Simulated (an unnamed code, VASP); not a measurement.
## TePb in VASP and in the unnamed code

```
Pb Te
1.0
     5.41807    0.00000    0.00000
    -2.70903    4.69218    0.00000
     0.00000    0.00000   13.00580
Pb Te
4 4
Cartesian
  0.0000 0.0000 -0.3337
  0.0000 3.1281 2.9857
  0.0000 0.0000 6.1692
  2.7090 1.5641 9.4886
  0.0000 0.0000 2.7301
  0.0000 3.1281 5.9981
  0.0000 0.0000 9.2330
  2.7090 1.5641 12.5010
```

Alike in both runs: task single point; functional PBE; k mesh 6 × 6 × 2; no spin polarisation.

```csv
,VASP,unnamed code
version,VASP 6.6.1,unnamed code
potentials or method,"VASP PAW PBE potentials, release 64 (Pb_d, Te)","plane waves, PAW"
plane-wave cutoff (eV),500,420
occupations,"gaussian, width 0.01 eV",fixed
valence electrons in the cell,80,120
```

|  | VASP | unnamed code | unnamed code less VASP |
| --- | --- | --- | --- |
| gap on the k mesh at the Fermi level (eV) | 1.16 | 1.17 | +0.004 |
| pressure (GPa) | 2.0 | 2.0 | +0.02 |
| rms of the force components (eV/Å) | 0.110 | 0.108 | -0.0018 |

Atom by atom the forces differ by 0.002 eV/Å (rms over components). VASP's potentials hold 80 valence electrons a cell and the unnamed code's 120, so a difference there can come from the potentials and not from the codes.

Neither program's run includes spin-orbit coupling.

Time and hardware:

- unnamed code: 14 s of wall time on 2 threads of an Arm Neoverse V1, started by `dft run input.yaml --threads 2 --pin off --max-ram 3686MiB --backend cpu --events-out ev --progress --plain --runs-dir out`.

Each run was timed once on a host shared with other jobs, which can slow it. A run may also have computed things that aren't shown. The unnamed code was a development build. These times show the scale of the cost.
